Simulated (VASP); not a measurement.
# Mg2GeN3 (R-3m) in VASP: single point with PBE

Aim: the single point of Mg2GeN3 with PBE.

Program: VASP 6.6.1. These are calculated values, not measurements. Logs are shortened: lines on timing, memory, paths and dates and some standing lists are left out, and cuts for length are marked.

**1. The cell of the first run**

The structure is trigonal, space group R-3m (No. 166). Conventional cell: a = 5.498 Å, b = 5.498 Å, c = 8.138 Å, α = 90.00°, β = 90.00°, γ = 120.00°. Within 2.7 Å of Mg (site symmetry 3m) lie 3 N at 2.05 Å and 1 Ge at 2.65 Å. Within 2.8 Å of Ge (site symmetry -3m) lie 6 N at 2.09 Å and 2 Mg at 2.65 Å. Within 2.8 Å of N (site symmetry 2/m) lie 2 Mg at 2.05 Å and 2 Ge at 2.09 Å and 4 N at 2.75 Å.

The cell was generated, and may not be a known phase.

**2. Single point, PBE**

INCAR

```
SYSTEM = Mg2GeN3
ALGO = Normal ; EDIFF = 1E-6
ENCUT = 600 ; GGA = PE
GGA_COMPAT = .FALSE. ; ISIF = 2
ISMEAR = 0 ; LASPH = .TRUE.
LCHARG = .FALSE. ; LREAL = .FALSE.
LWAVE = .FALSE. ; NBANDS = 26
NELM = 120 ; PREC = Accurate
SIGMA = 0.2
```

KPOINTS

```
k-points
0
G
  4 4 4
  0 0 0
```

POSCAR

```
Mg2GeN3
1.0
    2.7489742871      1.5871210435      2.7126147497
   -2.7489742871      1.5871210435      2.7126147497
    0.0000000000     -3.1742420904      2.7126147477
Mg Ge N
2 1 3
Direct
    0.6746190191      0.6746190191      0.6746190191
    0.3253809809      0.3253809809      0.3253809809
    0.0000000000      0.0000000000      0.0000000000
    0.0000000000      0.5000000000      0.0000000000
    0.5000000000      0.0000000000      0.0000000000
    0.0000000000      0.0000000000      0.5000000000
```

Potentials or basis: VASP PAW PBE potentials, release 64 (Mg, Ge_d, N).

Run with:

```console
> cat potpaw_PBE.64/Mg/POTCAR potpaw_PBE.64/Ge_d/POTCAR potpaw_PBE.64/N/POTCAR > POTCAR
> mpirun -np 1 vasp_std > vasp.out
```

OUTCAR:

```text
SYSTEM = Mg2GeN3
   EDIFF = 1E-6
   ENCUT = 600
   GGA = PE
   ISIF = 2
   ISMEAR = 0
   LASPH = .TRUE.
   LREAL = .FALSE.
   NELM = 120
   PREC = Accurate

 ion  position               nearest neighbor table
   1  0.675  0.675  0.675-   6 2.05   5 2.05   4 2.05   3 2.65   2 2.84   3 3.17   3 3.17   3 3.17
                             2 3.18   2 3.18   2 3.18
   2  0.325  0.325  0.325-   6 2.05   5 2.05   4 2.05   3 2.65   1 2.84   3 3.17   3 3.17   3 3.17
                             1 3.18   1 3.18   1 3.18
   3  0.000  0.000  0.000-   6 2.09   6 2.09   4 2.09   5 2.09   4 2.09   5 2.09   1 2.65   2 2.65
                             2 3.17   1 3.17   2 3.17   1 3.17   2 3.17   1 3.17
   4  0.000  0.500  0.000-   1 2.05   2 2.05   3 2.09   3 2.09
   5  0.500  0.000  0.000-   1 2.05   2 2.05   3 2.09   3 2.09
   6  0.000  0.000  0.500-   1 2.05   2 2.05   3 2.09   3 2.09

  LATTYP: Found a trigonal (rhomboedric) cell.
 ALAT       =     4.1754151432
 COS(alpha) =     0.1330939636

  Lattice vectors:

 A1 = (   2.7489742871,   1.5871210435,   2.7126147497)
 A2 = (  -2.7489742871,   1.5871210435,   2.7126147497)
 A3 = (   0.0000000000,  -3.1742420904,   2.7126147477)

Analysis of symmetry for initial positions (statically):
=====================================================================
 Subroutine PRICEL returns:
 Original cell was already a primitive cell.

 Routine SETGRP: Setting up the symmetry group for a
 trigonal (rhombohedral) supercell.

 Subroutine GETGRP returns: Found 12 space group operations
 (whereof 12 operations were pure point group operations)
 out of a pool of 12 trial point group operations.

The static configuration has the point symmetry D_3d.

Analysis of symmetry for dynamics (positions and initial velocities):
=====================================================================
 Subroutine PRICEL returns:
 Original cell was already a primitive cell.

 Routine SETGRP: Setting up the symmetry group for a
 trigonal (rhombohedral) supercell.

 Subroutine GETGRP returns: Found 12 space group operations
 (whereof 12 operations were pure point group operations)
 out of a pool of 12 trial point group operations.

The dynamic configuration has the point symmetry D_3d.

 Subroutine INISYM returns: Found 12 space group operations
 (whereof 12 operations are pure point group operations),
 and found     1 'primitive' translations

----------------------------------------------------------------------------------------

                                     Primitive cell

  volume of cell :      71.0101

  direct lattice vectors                    reciprocal lattice vectors
     2.748974287  1.587121044  2.712614750     0.181886023  0.105011944  0.122882666
    -2.748974287  1.587121044  2.712614750    -0.181886023  0.105011944  0.122882666
     0.000000000 -3.174242090  2.712614748     0.000000000 -0.210023889  0.122882666

  length of vectors
     4.175415143  4.175415143  4.175415143     0.243331427  0.243331427  0.243331427

  position of ions in fractional coordinates (direct lattice)
     0.674619019  0.674619019  0.674619019
     0.325380981  0.325380981  0.325380981
     0.000000000  0.000000000  0.000000000
     0.000000000  0.500000000  0.000000000
     0.500000000  0.000000000  0.000000000
     0.000000000  0.000000000  0.500000000

  ion indices of the primitive-cell ions
   primitive index   ion index
                 1           1
                 2           2
                 3           3
                 4           4
                 5           5
                 6           6

----------------------------------------------------------------------------------------

 KPOINTS: k-points

Automatic generation of k-mesh.
 Grid dimensions read from file:
 generate k-points for:    4    4    4

 Generating k-lattice:

  Cartesian coordinates                     Fractional coordinates (reciprocal lattice)
     0.045471506  0.026252986  0.030720667     0.250000000  0.000000000  0.000000000
    -0.045471506  0.026252986  0.030720667     0.000000000  0.250000000  0.000000000
     0.000000000 -0.052505972  0.030720667     0.000000000  0.000000000  0.250000000

  Length of vectors
     0.060832857  0.060832857  0.060832857

  Shift w.r.t. Gamma in fractional coordinates (k-lattice)
     0.000000000  0.000000000  0.000000000

 Subroutine IBZKPT returns following result:
 ===========================================

 Found     13 irreducible k-points:

 Following reciprocal coordinates:
            Coordinates               Weight
  0.000000  0.000000  0.000000      1.000000
  0.250000  0.000000 -0.000000      6.000000
  0.500000  0.000000 -0.000000      3.000000
  0.250000  0.250000 -0.000000      6.000000
  0.500000  0.250000 -0.000000     12.000000
 -0.250000  0.250000  0.000000      6.000000
  0.500000  0.500000 -0.000000      3.000000
  0.250000  0.250000  0.250000      2.000000
  0.500000  0.250000  0.250000      6.000000
 -0.250000  0.250000  0.250000      6.000000
  0.500000  0.500000  0.250000      6.000000
 -0.250000  0.500000  0.250000      6.000000
  0.500000  0.500000  0.500000      1.000000
   k-points           NKPTS =     13   k-points in BZ     NKDIM =     13   number of bands    NBANDS=     26
   number of dos      NEDOS =    301   number of ions     NIONS =      6
   total plane-waves  NPLWV =  46656
   dimension x,y,z NGX =    36 NGY =   36 NGZ =   36
   dimension x,y,z NGXF=    72 NGYF=   72 NGZF=   72
   ions per type =               2   1   3
   NGX,Y,Z   is equivalent  to a cutoff of  14.33, 14.33, 14.33 a.u.
   NGXF,Y,Z  is equivalent  to a cutoff of  28.67, 28.67, 28.67 a.u.
 SYSTEM =  Mg2GeN3
   PREC   = accura    normal or accurate (medium, high low for compatibility)
   ISTART =      0    job   : 0-new  1-cont  2-samecut
   ICHARG =      2    charge: 1-file 2-atom 10-const
   ISPIN  =      1    spin polarized calculation?
   LNONCOLLINEAR =      F non collinear calculations
   LSORBIT =      F    spin-orbit coupling
   LASPH  =      T    aspherical Exc in radial PAW
   ENCUT  =  600.0 eV  44.10 Ry    6.64 a.u.   8.34  8.34  8.34*2*pi/ulx,y,z
   NELM   =    120;   NELMIN=  2; NELMDL= -5     # of ELM steps
   EDIFF  = 0.1E-05   stopping-criterion for ELM
   LREAL  =      F    real-space projection
   EDIFFG = 0.1E-04   stopping-criterion for IOM
   NSW    =      0    number of steps for IOM
   IBRION =     -1    ionic relax: 0-MD 1-quasi-New 2-CG
   NFREE  =      0    steps in history (QN), initial steepest desc. (CG)
   ISIF   =      2    stress and relaxation
   ISYM   =      2    0-nonsym 1-usesym 2-fastsym
   POTIM  = 0.5000    time-step for ionic-motion
   TEBEG  =    0.0;   TEEND  =   0.0 temperature during run
   PSTRESS=    0.0 pullay stress
   NELECT =      33.0000    total number of electrons
   NUPDOWN=      -1.0000    fix difference up-down
   EMIN   =  10.00;   EMAX   =-10.00  energy-range for DOS
   EFERMI =   0.00;   METHOD = LEGACY
   ISMEAR =     0;   SIGMA  =   0.20  broadening in eV -4-tet -1-fermi 0-gaus
   EFERMI_NEDOS =   21; number of points for ismear=-14 and -15
   IALGO  =     38    algorithm
   IMIX   =      4    mixing-type and parameters
     AMIX     =   0.40;   BMIX     =  1.00
     AMIX_MAG =   1.60;   BMIX_MAG =  1.00
  volume/ion in A,a.u.               =      11.84        79.87
  Fermi-wavevector in a.u.,A,eV,Ry     =   1.268059  2.396284 21.877808  1.607974
  Thomas-Fermi vector in A             =   2.401174
   LORBIT       =      0    0 simple, 1 ext, 2 COOP (PROOUT), +10 PAW based schemes
   GGA     = PE    functional components
   LHFCALC =     F    Hartree Fock is set to
   AEXX    =    0.0000 exact exchange contribution
   IVDW    =     0    specifies the selected vdW correction
   LEPSILON=     F    determine dielectric tensor
   LRPA    =     F    only Hartree local field effects (RPA)
 non-spin polarized calculation
 Gauss-broadening in eV      SIGMA  =   0.20
  energy-cutoff  :      600.00
  volume of cell :       71.01
 maximum number of plane-waves:      2390
 NGX is ok and might be reduce to    36

 number of electron      33.0000014 magnetization

 Free energy of the ion-electron system (eV)
  ---------------------------------------------------
  ext. energy  EPLUGINS =         0.00000000
  ---------------------------------------------------
  free energy    TOTEN  =       -29.97285053 eV

  energy without entropy =      -29.92247211  energy(sigma->0) =      -29.94766132

 E-fermi :   4.8265     XC(G=0): -10.7088

 val. band max:        4.8067756022   @ k =   0.2500   0.0000  -0.0000
 cond. band min:       5.0189998973   @ k =   0.0000   0.0000   0.0000
 fundamental gap:      0.2122242951
 Fermi energy:         4.8265092536

 k-point     1 :       0.0000    0.0000    0.0000
  band No.  band energies     occupation
      1     -19.9584      2.00000
      2     -19.9584      2.00000
      3     -19.8897      2.00000
      4     -19.8897      2.00000
      5     -19.8812      2.00000
      6     -11.3210      2.00000
[... 18 lines left out ...]
     25      14.7525      0.00000
     26      14.7704      0.00000

 k-point     2 :       0.2500    0.0000   -0.0000
  band No.  band energies     occupation
      1     -19.9583      2.00000
      2     -19.9506      2.00000
      3     -19.8908      2.00000
      4     -19.8895      2.00000
      5     -19.8818      2.00000
      6     -10.9981      2.00000
[... 18 lines left out ...]
     25      14.5510      0.00000
     26      15.2529      0.00000

 k-point     3 :       0.5000    0.0000   -0.0000
  band No.  band energies     occupation
      1     -19.9582      2.00000
      2     -19.9430      2.00000
      3     -19.8920      2.00000
      4     -19.8893      2.00000
      5     -19.8823      2.00000
      6     -10.4610      2.00000
[... 253 lines left out ...]
 k-point    12 :      -0.2500    0.5000    0.2500
  band No.  band energies     occupation
      1     -19.9464      2.00000
      2     -19.9385      2.00000
      3     -19.8924      2.00000
      4     -19.8908      2.00000
      5     -19.8839      2.00000
      6      -9.6905      2.00000
[... 18 lines left out ...]
     25      14.1534      0.00000
     26      15.2077      0.00000

 k-point    13 :       0.5000    0.5000    0.5000
  band No.  band energies     occupation
      1     -19.9344      2.00000
      2     -19.9344      2.00000
      3     -19.8922      2.00000
      4     -19.8922      2.00000
      5     -19.8855      2.00000
      6      -9.3761      2.00000
[... 18 lines left out ...]
     25      12.9544      0.00000
     26      16.9203      0.00000

------------------------ aborting loop because EDIFF is reached ----------------------------------------

  FORCE on cell =-STRESS in cart. coord.  units (eV):
  Direction    XX          YY          ZZ          XY          YZ          ZX
  --------------------------------------------------------------------------------------
  -------------------------------------------------------------------------------------
  Total       -0.0404910     -0.0404910     -0.0048774      0.0000000     -0.0000000      0.0000000
  in kB       -0.9135852     -0.9135852     -0.1100479      0.0000000     -0.0000000      0.0000000
  external PRESSURE =      -0.6457394 kB  Pullay stress =       0.0000000 kB

 VOLUME and BASIS-vectors are now :
 -----------------------------------------------------------------------------
  energy-cutoff  :      600.00
  volume of cell :       71.01
      direct lattice vectors                 reciprocal lattice vectors
     2.748974287  1.587121044  2.712614750     0.181886023  0.105011944  0.122882666
    -2.748974287  1.587121044  2.712614750    -0.181886023  0.105011944  0.122882666
     0.000000000 -3.174242090  2.712614748     0.000000000 -0.210023889  0.122882666

 POSITION                                       TOTAL-FORCE (eV/Angst)
 -----------------------------------------------------------------------------------
      0.00000     -0.00000      5.48994        -0.000000      0.000000     -0.000366
      0.00000     -0.00000      2.64790        -0.000000     -0.000000      0.000366
      0.00000      0.00000      0.00000        -0.000000      0.000000     -0.000000
     -1.37449      0.79356      1.35631         0.000000      0.000000     -0.000000
      1.37449      0.79356      1.35631        -0.000000      0.000000     -0.000000
      0.00000     -1.58712      1.35631        -0.000000      0.000000     -0.000000
 -----------------------------------------------------------------------------------
    total drift:                                0.000000      0.000000     -0.000000

  FREE ENERGIE OF THE ION-ELECTRON SYSTEM (eV)
  ---------------------------------------------------
  free  energy   TOTEN  =       -29.9728505266 eV

  energy  without entropy=      -29.9224721072  energy(sigma->0) =      -29.94766132
```

It took 28 s on 1 thread of Intel Xeon 8481C, shared host; peak memory 0.21 GiB.

Results:

| Item | Value |
| --- | --- |
| Free energy | -29.9729 eV |
| Pressure | -0.1 GPa |
| Band gap on the k mesh | zero (an odd number of electrons rules out a gap without spin polarisation) |

Stress tensor (GPa, compression positive):
```
-0.09  0.00  0.00
 0.00 -0.09  0.00
 0.00  0.00 -0.01
```

Caveat: the k points lie up to 0.38 Å⁻¹ apart, too coarse for converged energies and pressures of a metal; an odd number of electrons without spin polarisation forces a metal; a magnetic or distorted state may lie lower.

The gap in the log of VASP goes by the Fermi energy; the results here count the filled bands.